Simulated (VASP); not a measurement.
# AlN in VASP: further runs

The runs below take AlN through single point, with PBE+D3(BJ).

All numbers are computed with VASP 6.6.1; they aren't measurements. Logs are shortened: lines on timing, memory, paths and dates and some standing lists are left out, and cuts for length are marked.

## Step 1: The cell of the first run

The cell holds a slab with vacuum, 2 atoms: a = 3.278 Å, b = 3.278 Å, c = 28.000 Å, α = 90.00°, β = 90.00°, γ = 120.00°.

## Step 2: Single point, PBE+D3(BJ)

INCAR

```
  PREC = Accurate
  ENCUT = 520
  EDIFF = 1E-6
  ISMEAR = 0
  SIGMA = 0.02
  LREAL = False
  LASPH = True
  NELM = 120
  ALGO = Normal
  ISIF = 2
  LWAVE = False
  LCHARG = False
  LDIPOL = True
  IDIPOL = 3
  DIPOL = 0.5 0.5 0.500
  GGA = PE
  IVDW = 12
  NBANDS = 11
  GGA_COMPAT = False
  NELMDL = -8
```

KPOINTS

```
regular mesh
0
Gamma
  9 9 1
```

POSCAR

```
AlN
1.0
    3.2780000000      0.0000000000      0.0000000000
   -1.6390000000      2.8388312736      0.0000000000
    0.0000000000      0.0000000000     28.0000000000
Al N
1 1
Direct
    0.3333333333      0.6666666667      0.5153035714
    0.6666666667      0.3333333333      0.4846964286
```

Potentials or basis: VASP PAW PBE potentials, release 64 (Al, N).

The run is started by

```bash
cat potpaw_PBE.64/Al/POTCAR potpaw_PBE.64/N/POTCAR > POTCAR
mpirun -np 1 vasp_std > vasp.out
```

OUTCAR:

```text
PREC = Accurate
   ENCUT = 520
   EDIFF = 1E-6
   ISMEAR = 0
   LREAL = False
   LASPH = True
   NELM = 120
   ISIF = 2
   GGA = PE
   IVDW = 12
   NELMDL = -8
 IVDW          = 12

 ion  position               nearest neighbor table
   1  0.333  0.667  0.515-   2 2.08   2 2.08   2 2.08
   2  0.667  0.333  0.485-   1 2.08   1 2.08   1 2.08

  LATTYP: Found a hexagonal cell.
 ALAT       =     3.2780000000
 C/A-ratio  =     8.5417937767

  Lattice vectors:

 A1 = (   3.2780000000,   0.0000000000,   0.0000000000)
 A2 = (  -1.6390000000,   2.8388312736,   0.0000000000)
 A3 = (   0.0000000000,   0.0000000000,  28.0000000000)

Analysis of symmetry for initial positions (statically):
=====================================================================
 Subroutine PRICEL returns:
 Original cell was already a primitive cell.

 Routine SETGRP: Setting up the symmetry group for a
 hexagonal supercell.

 Subroutine GETGRP returns: Found  6 space group operations
 (whereof  6 operations were pure point group operations)
 out of a pool of 24 trial point group operations.

The static configuration has the point symmetry C_3v.

Analysis of symmetry for dynamics (positions and initial velocities):
=====================================================================
 Subroutine PRICEL returns:
 Original cell was already a primitive cell.

 Routine SETGRP: Setting up the symmetry group for a
 hexagonal supercell.

 Subroutine GETGRP returns: Found  6 space group operations
 (whereof  6 operations were pure point group operations)
 out of a pool of 24 trial point group operations.

The dynamic configuration has the point symmetry C_3v.

 Subroutine INISYM returns: Found  6 space group operations
 (whereof  6 operations are pure point group operations),
 and found     1 'primitive' translations

----------------------------------------------------------------------------------------

                                     Primitive cell

  volume of cell :     260.5593

  direct lattice vectors                    reciprocal lattice vectors
     3.278000000  0.000000000  0.000000000     0.305064063  0.176128819  0.000000000
    -1.639000000  2.838831274  0.000000000     0.000000000  0.352257638  0.000000000
     0.000000000  0.000000000 28.000000000     0.000000000  0.000000000  0.035714286

  length of vectors
     3.278000000  3.278000000 28.000000000     0.352257638  0.352257638  0.035714286

  position of ions in fractional coordinates (direct lattice)
     0.333333333  0.666666667  0.515303571
     0.666666667  0.333333333  0.484696429

  ion indices of the primitive-cell ions
   primitive index   ion index
                 1           1
                 2           2

----------------------------------------------------------------------------------------

 KPOINTS: regular mesh

Automatic generation of k-mesh.
 Grid dimensions read from file:
 generate k-points for:    9    9    1

 Generating k-lattice:

  Cartesian coordinates                     Fractional coordinates (reciprocal lattice)
     0.033896007  0.019569869  0.000000000     0.111111111  0.000000000  0.000000000
     0.000000000  0.039139738  0.000000000     0.000000000  0.111111111  0.000000000
     0.000000000  0.000000000  0.035714286     0.000000000  0.000000000  1.000000000

  Length of vectors
     0.039139738  0.039139738  0.035714286

  Shift w.r.t. Gamma in fractional coordinates (k-lattice)
     0.000000000  0.000000000  0.000000000

 Subroutine IBZKPT returns following result:
 ===========================================

 Found     12 irreducible k-points:

 Following reciprocal coordinates:
            Coordinates               Weight
  0.000000  0.000000  0.000000      1.000000
  0.111111 -0.000000  0.000000      6.000000
  0.222222  0.000000  0.000000      6.000000
  0.333333  0.000000  0.000000      6.000000
  0.444444  0.000000  0.000000      6.000000
  0.111111  0.111111  0.000000      6.000000
  0.222222  0.111111  0.000000     12.000000
  0.333333  0.111111  0.000000     12.000000
  0.444444  0.111111  0.000000      6.000000
  0.222222  0.222222  0.000000      6.000000
  0.333333  0.222222  0.000000     12.000000
  0.333333  0.333333  0.000000      2.000000
   k-points           NKPTS =     12   k-points in BZ     NKDIM =     12   number of bands    NBANDS=     11
   number of dos      NEDOS =    301   number of ions     NIONS =      2
   total plane-waves  NPLWV = 120960
   dimension x,y,z NGX =    24 NGY =   24 NGZ =  210
   dimension x,y,z NGXF=    48 NGYF=   48 NGZF=  420
   ions per type =               1   1
   NGX,Y,Z   is equivalent  to a cutoff of  12.17, 12.17, 12.47 a.u.
   NGXF,Y,Z  is equivalent  to a cutoff of  24.34, 24.34, 24.94 a.u.
 SYSTEM =  unknown system
   PREC   = accura    normal or accurate (medium, high low for compatibility)
   ISTART =      0    job   : 0-new  1-cont  2-samecut
   ICHARG =      2    charge: 1-file 2-atom 10-const
   ISPIN  =      1    spin polarized calculation?
   LNONCOLLINEAR =      F non collinear calculations
   LSORBIT =      F    spin-orbit coupling
   LASPH  =      T    aspherical Exc in radial PAW
   ENCUT  =  520.0 eV  38.22 Ry    6.18 a.u.   6.09  6.09 52.06*2*pi/ulx,y,z
   NELM   =    120;   NELMIN=  2; NELMDL= -8     # of ELM steps
   EDIFF  = 0.1E-05   stopping-criterion for ELM
   LREAL  =      F    real-space projection
   EDIFFG = 0.1E-04   stopping-criterion for IOM
   NSW    =      0    number of steps for IOM
   IBRION =     -1    ionic relax: 0-MD 1-quasi-New 2-CG
   NFREE  =      0    steps in history (QN), initial steepest desc. (CG)
   ISIF   =      2    stress and relaxation
   ISYM   =      2    0-nonsym 1-usesym 2-fastsym
   POTIM  = 0.5000    time-step for ionic-motion
   TEBEG  =    0.0;   TEEND  =   0.0 temperature during run
   PSTRESS=    0.0 pullay stress
   NELECT =       8.0000    total number of electrons
   NUPDOWN=      -1.0000    fix difference up-down
   EMIN   =  10.00;   EMAX   =-10.00  energy-range for DOS
   EFERMI =   0.00;   METHOD = LEGACY
   ISMEAR =     0;   SIGMA  =   0.02  broadening in eV -4-tet -1-fermi 0-gaus
   EFERMI_NEDOS =   21; number of points for ismear=-14 and -15
   IALGO  =     38    algorithm
   IMIX   =      4    mixing-type and parameters
     AMIX     =   0.40;   BMIX     =  1.00
     AMIX_MAG =   1.60;   BMIX_MAG =  1.00
  volume/ion in A,a.u.               =     130.28       879.17
  Fermi-wavevector in a.u.,A,eV,Ry     =   0.512628  0.968727  3.575446  0.262788
  Thomas-Fermi vector in A             =   1.526705
   LORBIT       =      0    0 simple, 1 ext, 2 COOP (PROOUT), +10 PAW based schemes
   GGA     = PE    functional components
   LHFCALC =     F    Hartree Fock is set to
   AEXX    =    0.0000 exact exchange contribution
   IVDW    =    12    specifies the selected vdW correction
   LEPSILON=     F    determine dielectric tensor
   LRPA    =     F    only Hartree local field effects (RPA)
 non-spin polarized calculation
 Gauss-broadening in eV      SIGMA  =   0.02
  energy-cutoff  :      520.00
  volume of cell :      260.56
 maximum number of plane-waves:      7086
   NGX = 13   NGY = 13   NGZ =105

 number of electron       8.0000000 magnetization

 dipolmoment           0.000000      0.000000     -0.199458 electrons x Angstroem

 Free energy of the ion-electron system (eV)
  ---------------------------------------------------
  ext. energy  EPLUGINS =         0.00000000
  ---------------------------------------------------
  free energy    TOTEN  =       -11.37678601 eV

  energy without entropy =      -11.37678601  energy(sigma->0) =      -11.37678601

 E-fermi :  -4.1783     XC(G=0):  -1.5764

 val. band max:       -4.2787808096   @ k =   0.0000   0.0000   0.0000
 cond. band min:      -3.6785963922   @ k =   0.0000   0.0000   0.0000
 fundamental gap:      0.6001844175
 Fermi energy:        -4.1782962552

 k-point     1 :       0.0000    0.0000    0.0000
  band No.  band energies     occupation
      1     -17.3267      2.00000
      2      -8.0212      2.00000
      3      -4.2788      2.00000
      4      -4.2788      2.00000
      5      -3.6786      0.00000
      6      -1.1137      0.00000
      7      -0.5336      0.00000
      8       0.3130      0.00000
      9       1.2746      0.00000
     10       2.2866      0.00000
     11       2.8306      0.00000

 k-point     2 :       0.1111   -0.0000    0.0000
  band No.  band energies     occupation
      1     -17.2234      2.00000
      2      -7.8915      2.00000
      3      -4.8760      2.00000
      4      -4.3838      2.00000
      5      -3.4917      0.00000
      6      -0.8576      0.00000
      7      -0.2846      0.00000
      8       0.5977      0.00000
      9       1.6104      0.00000
     10       2.5364      0.00000
     11       3.0556      0.00000

 k-point     3 :       0.2222    0.0000    0.0000
  band No.  band energies     occupation
      1     -16.9433      2.00000
      2      -7.6316      2.00000
      3      -5.8310      2.00000
      4      -4.6327      2.00000
      5      -3.1757      0.00000
      6      -0.1777      0.00000
      7       0.4084      0.00000
      8       1.3195      0.00000
      9       2.2019      0.00000
     10       2.6006      0.00000
     11       3.4910      0.00000

 k-point     4 :       0.3333    0.0000    0.0000
  band No.  band energies     occupation
      1     -16.5844      2.00000
      2      -7.8557      2.00000
      3      -6.0001      2.00000
      4      -4.8909      2.00000
      5      -2.8474      0.00000
      6       0.5649      0.00000
      7       0.9197      0.00000
      8       1.5242      0.00000
      9       2.3990      0.00000
     10       3.4566      0.00000
     11       4.3103      0.00000

 k-point     5 :       0.4444    0.0000    0.0000
  band No.  band energies     occupation
      1     -16.3191      2.00000
      2      -8.3460      2.00000
      3      -5.5203      2.00000
      4      -5.0477      2.00000
      5      -2.6682      0.00000
      6      -0.6232      0.00000
      7       2.2760      0.00000
      8       3.0115      0.00000
      9       3.4721      0.00000
     10       4.0937      0.00000
     11       4.7073      0.00000

 k-point     6 :       0.1111    0.1111    0.0000
  band No.  band energies     occupation
      1     -17.0313      2.00000
      2      -7.6860      2.00000
      3      -5.5542      2.00000
      4      -4.6415      2.00000
      5      -3.2623      0.00000
      6      -0.3960      0.00000
      7       0.1830      0.00000
      8       1.0951      0.00000
      9       2.1849      0.00000
     10       2.9397      0.00000
     11       3.3938      0.00000

 k-point     7 :       0.2222    0.1111    0.0000
  band No.  band energies     occupation
      1     -16.7086      2.00000
      2      -7.6282      2.00000
      3      -6.0073      2.00000
      4      -5.0545      2.00000
      5      -2.9389      0.00000
      6       0.4690      0.00000
      7       1.0803      0.00000
      8       1.6212      0.00000
      9       1.9930      0.00000
     10       3.1524      0.00000
     11       3.6198      0.00000

 k-point     8 :       0.3333    0.1111    0.0000
  band No.  band energies     occupation
      1     -16.3882      2.00000
      2      -8.0579      2.00000
      3      -5.7223      2.00000
      4      -5.3296      2.00000
      5      -2.6600      0.00000
      6       0.0566      0.00000
      7       1.7344      0.00000
      8       2.4028      0.00000
      9       3.1370      0.00000
     10       3.6930      0.00000
     11       4.3298      0.00000

 k-point     9 :       0.4444    0.1111    0.0000
  band No.  band energies     occupation
      1     -16.2495      2.00000
      2      -8.3051      2.00000
      3      -5.6340      2.00000
      4      -5.2233      2.00000
      5      -2.5516      0.00000
      6      -0.6209      0.00000
      7       2.8134      0.00000
      8       3.4694      0.00000
      9       3.8748      0.00000
     10       4.2249      0.00000
     11       4.2428      0.00000

 k-point    10 :       0.2222    0.2222    0.0000
  band No.  band energies     occupation
      1     -16.4173      2.00000
      2      -7.8153      2.00000
      3      -5.8170      2.00000
      4      -5.6484      2.00000
      5      -2.6431      0.00000
      6       0.7817      0.00000
      7       1.4982      0.00000
      8       2.1435      0.00000
      9       2.6018      0.00000
     10       3.2301      0.00000
     11       4.3128      0.00000

 k-point    11 :       0.3333    0.2222    0.0000
  band No.  band energies     occupation
      1     -16.2100      2.00000
      2      -7.9578      2.00000
      3      -6.3768      2.00000
      4      -5.1977      2.00000
      5      -2.3569      0.00000
      6      -0.1875      0.00000
      7       1.9096      0.00000
      8       3.2129      0.00000
      9       3.8220      0.00000
     10       4.6780      0.00000
     11       4.9315      0.00000

 k-point    12 :       0.3333    0.3333    0.0000
  band No.  band energies     occupation
      1     -16.1383      2.00000
      2      -7.6559      2.00000
      3      -7.0188      2.00000
      4      -5.0267      2.00000
      5      -2.1036      0.00000
      6      -0.3761      0.00000
      7       1.3974      0.00000
      8       4.7350      0.00000
      9       4.7586      0.00000
     10       5.1332      0.00000
     11       5.5700      0.00000

------------------------ aborting loop because EDIFF is reached ----------------------------------------

 vacuum level on the upper side and lower side of the slab       (xc-potential included)        -1.913         1.895

 Edisp (eV)   -0.16414

 E8    (eV) :    -0.0677

  FORCE on cell =-STRESS in cart. coord.  units (eV):
  Direction    XX          YY          ZZ          XY          YZ          ZX
  --------------------------------------------------------------------------------------
  -------------------------------------------------------------------------------------
  Total      -4.34649    -4.34649    -4.48604     0.00000     0.00000    -0.00000
  in kB     -26.72654   -26.72654   -27.58461     0.00000     0.00000    -0.00000
  external pressure =      -27.01 kB  Pullay stress =        0.00 kB

 VOLUME and BASIS-vectors are now :
 -----------------------------------------------------------------------------
  energy-cutoff  :      520.00
  volume of cell :      260.56
      direct lattice vectors                 reciprocal lattice vectors
     3.278000000  0.000000000  0.000000000     0.305064063  0.176128819  0.000000000
    -1.639000000  2.838831274  0.000000000     0.000000000  0.352257638  0.000000000
     0.000000000  0.000000000 28.000000000     0.000000000  0.000000000  0.035714286

 POSITION                                       TOTAL-FORCE (eV/Angst)
 -----------------------------------------------------------------------------------
     -0.00000      1.89255     14.42850         0.000000     -0.000000     -5.237327
      1.63900      0.94628     13.57150        -0.000000      0.000000      5.237327
 -----------------------------------------------------------------------------------
    total drift:                               -0.000000      0.000000     -0.000027

  FREE ENERGIE OF THE ION-ELECTRON SYSTEM (eV)
  ---------------------------------------------------
  free  energy   TOTEN  =       -11.5409299376 eV

  energy  without entropy=      -11.5409299376  energy(sigma->0) =      -11.54092994

 vacuum level on the upper side and lower side of the slab        -1.001         2.922
```

Wall time 38 s (1 thread of Intel Xeon 8481C, shared host); peak memory 0.34 GiB.

What came out:

| Quantity | Value |
| --- | --- |
| Free energy | -11.5409 eV |
| Largest force | 5.237 eV/Å |
| Band gap on the k mesh | 0.60 eV |
| Dispersion energy per atom | -0.082 eV |

Forces in eV/Å, atoms in the order of the input:
```
Al   0.000  0.000 -5.237
N    0.000  0.000  5.237
```

Levels at points of the mesh, in eV from the valence-band top:
```csv
k point,band 1,band 2,band 3,band 4,band 5,band 6,band 7,band 8
"(0.00, 0.00, 0.00)",-13.05,-3.74,0.00,0.00,0.60,3.17,3.75,4.59
```

Caveat: semilocal functionals underestimate gaps, and a narrow one can read as zero.

(Part 1 of 2 ends here.)

The gap in the log of VASP goes by the Fermi energy; the results here count the filled bands.